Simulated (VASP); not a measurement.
# InAs in VASP: notebook

Runs on InAs. Level: PBE. Tasks: single point.

All numbers are computed with VASP 6.6.1; they aren't measurements. Logs are shortened: lines on timing, memory, paths and dates and some standing lists are left out, and cuts for length are marked.

## (1) The cell of the first run

The structure is orthorhombic, space group C222_1 (No. 20). Conventional cell: a = 6.187 Å, b = 6.187 Å, c = 6.187 Å, α = 90.00°, β = 90.00°, γ = 90.00°. In (site symmetry 2) has 4 As at 2.66 to 2.70 Å within 3.5 Å. Within 3.5 Å of As (site symmetry 2) lie 4 In at 2.66 to 2.70 Å.

## (2) Single point, PBE (atoms displaced along a vibrational mode)

The input, INCAR:

```
ALGO = Normal
EDIFF = 1E-6
ENCUT = 500
GGA = PE
GGA_COMPAT = F
ISIF = 2
ISMEAR = 0
LASPH = T
LCHARG = F
LREAL = F
LWAVE = F
NBANDS = 26
NELM = 120
PREC = Accurate
SIGMA = 0.15
```

The input, KPOINTS:

```
k-points
0
Gamma
  10 10 8
```

The input, POSCAR:

```
InAs
1.0
    0.0000000000     -3.0934008791     -3.0934008791
    0.0000000000      3.0934008791     -3.0934008791
    6.1868017581      0.0000000000      0.0000000000
In As
2 2
Direct
    0.4982550628      0.4982550628      0.5000000000
    0.0017449372      0.0017449372      0.0000000000
    0.0033943224      0.4966056776      0.2500000000
    0.4966056776      0.0033943224      0.7500000000
```

Potentials or basis: VASP PAW PBE potentials, release 64 (In_d, As).

Command:

```bash
$ cat potpaw_PBE.64/In_d/POTCAR potpaw_PBE.64/As/POTCAR > POTCAR
$ mpirun -np 1 vasp_std > vasp.out
```

OUTCAR:

```text
EDIFF = 1E-6
   ENCUT = 500
   GGA = PE
   ISIF = 2
   ISMEAR = 0
   LASPH = T
   LREAL = F
   NELM = 120
   PREC = Accurate

 ion  position               nearest neighbor table
   1  0.498  0.498  0.500-   3 2.66   4 2.66   3 2.70   4 2.70
   2  0.002  0.002  0.000-   3 2.66   4 2.66   3 2.70   4 2.70
   3  0.003  0.497  0.250-   1 2.66   2 2.66   2 2.70   1 2.70
   4  0.497  0.003  0.750-   1 2.66   2 2.66   2 2.70   1 2.70

  LATTYP: Found a simple tetragonal cell.
 ALAT       =     4.3747294771
 C/A-ratio  =     1.4142135624

  Lattice vectors:

 A1 = (   0.0000000000,  -3.0934008791,  -3.0934008791)
 A2 = (   0.0000000000,   3.0934008791,  -3.0934008791)
 A3 = (   6.1868017581,   0.0000000000,   0.0000000000)

Analysis of symmetry for initial positions (statically):
=====================================================================
 Subroutine PRICEL returns:
 Original cell was already a primitive cell.

 Routine SETGRP: Setting up the symmetry group for a
 simple tetragonal supercell.

 Subroutine GETGRP returns: Found  4 space group operations
 (whereof  2 operations were pure point group operations)
 out of a pool of 16 trial point group operations.

The static configuration has the point symmetry C_2 .
 The point group associated with its full space group is D_2 .

Analysis of symmetry for dynamics (positions and initial velocities):
=====================================================================
 Subroutine PRICEL returns:
 Original cell was already a primitive cell.

 Routine SETGRP: Setting up the symmetry group for a
 simple tetragonal supercell.

 Subroutine GETGRP returns: Found  4 space group operations
 (whereof  2 operations were pure point group operations)
 out of a pool of 16 trial point group operations.

The dynamic configuration has the point symmetry C_2 .
 The point group associated with its full space group is D_2 .

 Subroutine INISYM returns: Found  4 space group operations
 (whereof  2 operations are pure point group operations),
 and found     1 'primitive' translations

----------------------------------------------------------------------------------------

                                     Primitive cell

  volume of cell :     118.4046

  direct lattice vectors                    reciprocal lattice vectors
     0.000000000 -3.093400879 -3.093400879     0.000000000 -0.161634402 -0.161634402
     0.000000000  3.093400879 -3.093400879     0.000000000  0.161634402 -0.161634402
     6.186801758  0.000000000  0.000000000     0.161634402  0.000000000  0.000000000

  length of vectors
     4.374729477  4.374729477  6.186801758     0.228585563  0.228585563  0.161634402

  position of ions in fractional coordinates (direct lattice)
     0.498255063  0.498255063  0.500000000
     0.001744937  0.001744937  0.000000000
     0.003394322  0.496605678  0.250000000
     0.496605678  0.003394322  0.750000000

  ion indices of the primitive-cell ions
   primitive index   ion index
                 1           1
                 2           2
                 3           3
                 4           4

----------------------------------------------------------------------------------------

 KPOINTS: k-points

Automatic generation of k-mesh.
 Grid dimensions read from file:
 generate k-points for:   10   10    8

 Generating k-lattice:

  Cartesian coordinates                     Fractional coordinates (reciprocal lattice)
     0.000000000 -0.016163440 -0.016163440     0.100000000  0.000000000  0.000000000
     0.000000000  0.016163440 -0.016163440     0.000000000  0.100000000  0.000000000
     0.020204300  0.000000000  0.000000000     0.000000000  0.000000000  0.125000000

  Length of vectors
     0.022858556  0.022858556  0.020204300

  Shift w.r.t. Gamma in fractional coordinates (k-lattice)
     0.000000000  0.000000000  0.000000000

 Subroutine IBZKPT returns following result:
 ===========================================

 Found    155 irreducible k-points:

 Following reciprocal coordinates:
            Coordinates               Weight
  0.000000  0.000000  0.000000      1.000000
  0.100000  0.000000  0.000000      4.000000
  0.200000  0.000000  0.000000      4.000000
  0.300000  0.000000  0.000000      4.000000
  0.400000  0.000000  0.000000      4.000000
  0.500000  0.000000  0.000000      2.000000
[... 16 lines left out ...]
  0.300000  0.300000  0.000000      2.000000
 -0.300000  0.300000  0.000000      2.000000
 [... further k-points ...]
   k-points           NKPTS =    155   k-points in BZ     NKDIM =    155   number of bands    NBANDS=     26
   number of dos      NEDOS =    301   number of ions     NIONS =      4
   total plane-waves  NPLWV =  49152
   dimension x,y,z NGX =    32 NGY =   32 NGZ =   48
   dimension x,y,z NGXF=    64 NGYF=   64 NGZF=   96
   ions per type =               2   2
   NGX,Y,Z   is equivalent  to a cutoff of  12.16, 12.16, 12.90 a.u.
   NGXF,Y,Z  is equivalent  to a cutoff of  24.32, 24.32, 25.80 a.u.
 SYSTEM =  unknown system
   PREC   = accura    normal or accurate (medium, high low for compatibility)
   ISTART =      0    job   : 0-new  1-cont  2-samecut
   ICHARG =      2    charge: 1-file 2-atom 10-const
   ISPIN  =      1    spin polarized calculation?
   LNONCOLLINEAR =      F non collinear calculations
   LSORBIT =      F    spin-orbit coupling
   LASPH  =      T    aspherical Exc in radial PAW
   ENCUT  =  500.0 eV  36.75 Ry    6.06 a.u.   7.98  7.98 11.28*2*pi/ulx,y,z
   NELM   =    120;   NELMIN=  2; NELMDL= -5     # of ELM steps
   EDIFF  = 0.1E-05   stopping-criterion for ELM
   LREAL  =      F    real-space projection
   EDIFFG = 0.1E-04   stopping-criterion for IOM
   NSW    =      0    number of steps for IOM
   IBRION =     -1    ionic relax: 0-MD 1-quasi-New 2-CG
   NFREE  =      0    steps in history (QN), initial steepest desc. (CG)
   ISIF   =      2    stress and relaxation
   ISYM   =      2    0-nonsym 1-usesym 2-fastsym
   POTIM  = 0.5000    time-step for ionic-motion
   TEBEG  =    0.0;   TEEND  =   0.0 temperature during run
   PSTRESS=    0.0 pullay stress
   NELECT =      36.0000    total number of electrons
   NUPDOWN=      -1.0000    fix difference up-down
   EMIN   =  10.00;   EMAX   =-10.00  energy-range for DOS
   EFERMI =   0.00;   METHOD = LEGACY
   ISMEAR =     0;   SIGMA  =   0.15  broadening in eV -4-tet -1-fermi 0-gaus
   EFERMI_NEDOS =   21; number of points for ismear=-14 and -15
   IALGO  =     38    algorithm
   IMIX   =      4    mixing-type and parameters
     AMIX     =   0.40;   BMIX     =  1.00
     AMIX_MAG =   1.60;   BMIX_MAG =  1.00
  volume/ion in A,a.u.               =      29.60       199.76
  Fermi-wavevector in a.u.,A,eV,Ry     =   1.100828  2.080263 16.487843  1.211822
  Thomas-Fermi vector in A             =   2.237245
   LORBIT       =      0    0 simple, 1 ext, 2 COOP (PROOUT), +10 PAW based schemes
   GGA     = PE    functional components
   LHFCALC =     F    Hartree Fock is set to
   AEXX    =    0.0000 exact exchange contribution
   IVDW    =     0    specifies the selected vdW correction
   LEPSILON=     F    determine dielectric tensor
   LRPA    =     F    only Hartree local field effects (RPA)
 non-spin polarized calculation
 Gauss-broadening in eV      SIGMA  =   0.15
  energy-cutoff  :      500.00
  volume of cell :      118.40
 maximum number of plane-waves:      3048
   NGX = 15   NGY = 15   NGZ = 23

 number of electron      35.9999975 magnetization

 Free energy of the ion-electron system (eV)
  ---------------------------------------------------
  ext. energy  EPLUGINS =         0.00000000
  ---------------------------------------------------
  free energy    TOTEN  =       -15.43294526 eV

  energy without entropy =      -15.43241544  energy(sigma->0) =      -15.43268035

 E-fermi :   3.9559     XC(G=0):  -8.7959

 val. band max:        3.8400148845   @ k =   0.0000   0.0000   0.0000
 cond. band min:       4.4941500906   @ k =   0.0000   0.0000   0.1250
 fundamental gap:      0.6541352062
 Fermi energy:         3.9558665698

 k-point     1 :       0.0000    0.0000    0.0000
  band No.  band energies     occupation
      1     -10.5713      2.00000
      2     -10.4291      2.00000
      3     -10.4286      2.00000
      4     -10.4280      2.00000
      5     -10.3657      2.00000
      6     -10.3648      2.00000
[... 18 lines left out ...]
     25      11.1141      0.00000
     26      12.6026      0.00000

 k-point     2 :       0.1000    0.0000    0.0000
  band No.  band energies     occupation
      1     -10.5680      2.00000
      2     -10.4352      2.00000
      3     -10.4267      2.00000
      4     -10.4262      2.00000
      5     -10.3694      2.00000
      6     -10.3666      2.00000
[... 18 lines left out ...]
     25      11.5125      0.00000
     26      11.9277      0.00000

 k-point     3 :       0.2000    0.0000    0.0000
  band No.  band energies     occupation
      1     -10.5596      2.00000
      2     -10.4535      2.00000
      3     -10.4220      2.00000
      4     -10.4191      2.00000
      5     -10.3779      2.00000
      6     -10.3708      2.00000
[... 18 lines left out ...]
     25      11.1525      0.00000
     26      11.4233      0.00000

 k-point     4 :       0.3000    0.0000    0.0000
  band No.  band energies     occupation
      1     -10.5486      2.00000
      2     -10.4770      2.00000
      3     -10.4149      2.00000
      4     -10.4112      2.00000
      5     -10.3866      2.00000
      6     -10.3774      2.00000
[... 18 lines left out ...]
     25      10.5868      0.00000
     26      10.6265      0.00000
[... 496 lines left out ...]
      1     -10.5428      2.00000
      2     -10.5343      2.00000
      3     -10.3935      2.00000
      4     -10.3895      2.00000
      5     -10.3819      2.00000
      6     -10.3789      2.00000
[... 18 lines left out ...]
     25      11.0826      0.00000
     26      11.1950      0.00000

 k-point    23 :       0.3000    0.3000    0.0000
  band No.  band energies     occupation
      1     -10.5540      2.00000
      2     -10.5267      2.00000
      3     -10.3927      2.00000
      4     -10.3870      2.00000
      5     -10.3825      2.00000
      6     -10.3698      2.00000
[... 18 lines left out ...]
     25      10.5484      0.00000
     26      10.5537      0.00000

 k-point    24 :      -0.3000    0.3000    0.0000
  band No.  band energies     occupation
      1     -10.5544      2.00000
      2     -10.5262      2.00000
      3     -10.3891      2.00000
      4     -10.3878      2.00000
      5     -10.3870      2.00000
      6     -10.3683      2.00000
[... 18 lines left out ...]
     25      10.5495      0.00000
     26      10.5543      0.00000

 [... further k-points ...]

------------------------ aborting loop because EDIFF is reached ----------------------------------------

  FORCE on cell =-STRESS in cart. coord.  units (eV):
  Direction    XX          YY          ZZ          XY          YZ          ZX
  --------------------------------------------------------------------------------------
  -------------------------------------------------------------------------------------
  Total        0.0524836      0.0433417      0.0477000      0.0000000      0.0000000      0.0000000
  in kB        0.7101759      0.5864726      0.6454463      0.0000000      0.0000000      0.0000000
  external PRESSURE =       0.6473649 kB  Pullay stress =       0.0000000 kB

 VOLUME and BASIS-vectors are now :
 -----------------------------------------------------------------------------
  energy-cutoff  :      500.00
  volume of cell :      118.40
      direct lattice vectors                 reciprocal lattice vectors
     0.000000000 -3.093400879 -3.093400879     0.000000000 -0.161634402 -0.161634402
     0.000000000  3.093400879 -3.093400879     0.000000000  0.161634402 -0.161634402
     6.186801758  0.000000000  0.000000000     0.161634402  0.000000000  0.000000000

 POSITION                                       TOTAL-FORCE (eV/Angst)
 -----------------------------------------------------------------------------------
      3.09340      0.00000     -3.08261         0.000000      0.000000     -0.179681
      0.00000      0.00000     -0.01080         0.000000      0.000000      0.179681
      1.54670      1.52570     -1.54670        -0.000000      0.228322      0.000000
      4.64010     -1.52570     -1.54670         0.000000     -0.228322      0.000000
 -----------------------------------------------------------------------------------
    total drift:                                0.000000     -0.000000     -0.000000

  FREE ENERGIE OF THE ION-ELECTRON SYSTEM (eV)
  ---------------------------------------------------
  free  energy   TOTEN  =       -15.4329452605 eV

  energy  without entropy=      -15.4324154433  energy(sigma->0) =      -15.43268035
```

It took 3.3 min on 1 thread of Oxide Virtual Turin-like, shared host; peak memory 0.45 GiB.

Results:

```
Free energy            : -15.4329 eV
Pressure               : 0.1 GPa
Largest force          : 0.228 eV/Å
Band gap on the k mesh : zero (filled and empty bands touch)
```

Forces on the atoms (eV/Å):
```
In   0.000  0.000 -0.180
In   0.000  0.000  0.180
As   0.000  0.228  0.000
As   0.000 -0.228  0.000
```

Caveat: the cell differs from its parent crystal (atoms displaced along a vibrational mode); semilocal functionals underestimate gaps, and a narrow one can read as zero; spin-orbit coupling is left out, which moves the levels of the heavy elements.

## (3) Single point, PBE (atoms displaced along a vibrational mode)

The input, INCAR:

```
SYSTEM = InAs
ALGO     = Normal         ! electronic algorithm
EDIFF    = 1E-6           ! SCF threshold, eV
ENCUT    = 500            ! plane-wave cutoff, eV
GGA      = PE             ! functional
GGA_COMPAT= .FALSE.      
ISIF     = 2              ! what is computed and relaxed
ISMEAR   = 0              ! smearing method
LASPH    = .TRUE.         ! aspherical terms in the spheres
LCHARG   = .FALSE.        ! write CHGCAR
LREAL    = .FALSE.        ! projectors in reciprocal space
LWAVE    = .FALSE.        ! write WAVECAR
NBANDS   = 26             ! bands
NELM     = 120            ! most SCF steps
PREC     = Accurate       ! precision mode
SIGMA    = 0.15           ! smearing width, eV
```

The input, KPOINTS:

```
k-points
0
G
  10 10 8
  0 0 0
```

The input, POSCAR:

```
InAs
1.0
    0.0000000000     -3.0934008791     -3.0934008791
    0.0000000000      3.0934008791     -3.0934008791
    6.1868017581      0.0000000000      0.0000000000
In As
2 2
Direct
    0.4947651883      0.4947651883      0.5000000000
    0.0052348117      0.0052348117      0.0000000000
    0.0101829673      0.4898170327      0.2500000000
    0.4898170327      0.0101829673      0.7500000000
```

Potentials or basis: VASP PAW PBE potentials, release 64 (In_d, As).

Command:

```bash
$ cat potpaw_PBE.64/In_d/POTCAR potpaw_PBE.64/As/POTCAR > POTCAR
$ mpirun -np 1 vasp_std > vasp.out
```

OUTCAR:

```text
SYSTEM = InAs
   EDIFF = 1E-6
   ENCUT = 500
   GGA = PE
   ISIF = 2
   ISMEAR = 0
   LASPH = .TRUE.
   LREAL = .FALSE.
   NELM = 120
   PREC = Accurate

 ion  position               nearest neighbor table
   1  0.495  0.495  0.500-   3 2.62   4 2.62   3 2.73   4 2.73
   2  0.005  0.005  0.000-   3 2.62   4 2.62   3 2.73   4 2.73
   3  0.010  0.490  0.250-   1 2.62   2 2.62   2 2.73   1 2.73
   4  0.490  0.010  0.750-   1 2.62   2 2.62   2 2.73   1 2.73

  LATTYP: Found a simple tetragonal cell.
[... 895 lines left out ...]

  FORCE on cell =-STRESS in cart. coord.  units (eV):
  Direction    XX          YY          ZZ          XY          YZ          ZX
  --------------------------------------------------------------------------------------
  -------------------------------------------------------------------------------------
  Total        0.2717923      0.1333815      0.1720302      0.0000000      0.0000000      0.0000000
  in kB        3.6777238      1.8048359      2.3278054      0.0000000      0.0000000      0.0000000
  external PRESSURE =       2.6034550 kB  Pullay stress =       0.0000000 kB

 VOLUME and BASIS-vectors are now :
 -----------------------------------------------------------------------------
  energy-cutoff  :      500.00
  volume of cell :      118.40
      direct lattice vectors                 reciprocal lattice vectors
     0.000000000 -3.093400879 -3.093400879     0.000000000 -0.161634402 -0.161634402
     0.000000000  3.093400879 -3.093400879     0.000000000  0.161634402 -0.161634402
     6.186801758  0.000000000  0.000000000     0.161634402  0.000000000  0.000000000

 POSITION                                       TOTAL-FORCE (eV/Angst)
 -----------------------------------------------------------------------------------
      3.09340      0.00000     -3.06101         0.000000     -0.000000     -0.542036
      0.00000      0.00000     -0.03239         0.000000     -0.000000      0.542036
      1.54670      1.48370     -1.54670         0.000000      0.685644      0.000000
      4.64010     -1.48370     -1.54670         0.000000     -0.685644      0.000000
 -----------------------------------------------------------------------------------
    total drift:                                0.000000     -0.000000      0.000000

  FREE ENERGIE OF THE ION-ELECTRON SYSTEM (eV)
  ---------------------------------------------------
  free  energy   TOTEN  =       -15.3790394924 eV

  energy  without entropy=      -15.3785068273  energy(sigma->0) =      -15.37877316
```

stdout:

```text
POSCAR found type information on POSCAR InAs
 POSCAR found :  2 types and       4 ions
 scaLAPACK will be used
 LDA part: xc-table for (Slater+PW92), standard interpolation
 POSCAR, INCAR and KPOINTS ok, starting setup
 FFT: planning ... GRIDC
 FFT: planning ... GRID_SOFT
 FFT: planning ... GRID
 WAVECAR not read
 entering main loop
```

Wall time 3.1 min (1 thread of Oxide Virtual Turin-like, shared host); peak memory 0.46 GiB.

What came out:

```yaml
Free_energy: -15.3790 eV
Pressure: 0.3 GPa
Largest_force: 0.686 eV/Å
Band_gap_on_the_k_mesh: 0.01 eV
```

Forces in eV/Å, atoms in the order of the input:
```
In   0.000  0.000 -0.542
In   0.000  0.000  0.542
As   0.000  0.686  0.000
As   0.000 -0.686  0.000
```

Stress tensor (GPa, compression positive):
```
0.37 0.00 0.00
0.00 0.18 0.00
0.00 0.00 0.23
```

Levels at points of the mesh, in eV from the valence-band top:
```
           k point  band 16  band 17  band 18  band 19  band 20  band 21
(0.00, 0.00, 0.00)    -0.54     0.00     0.00     0.01     1.66     2.03
(0.50, 0.00, 0.00)    -2.50    -1.02    -0.84     2.37     2.45     4.87
(0.50, 0.50, 0.00)    -2.11    -2.11    -2.02     1.63     1.67     2.06
(0.00, 0.00, 0.50)    -1.28    -1.27    -1.27     2.29     2.29     2.58
(0.50, 0.00, 0.50)    -0.98    -0.81    -0.81     0.82     0.82     4.52
(0.50, 0.50, 0.50)    -2.69    -2.55    -2.55     3.81     3.81     4.37
```

Caveat: the cell differs from its parent crystal (atoms displaced along a vibrational mode); the smearing spreads over this small gap; semilocal functionals underestimate gaps, and a narrow one can read as zero; spin-orbit coupling is left out, which moves the levels of the heavy elements.

[end of part 1 of 2]

The gap in the log of VASP goes by the Fermi energy; the results here count the filled bands.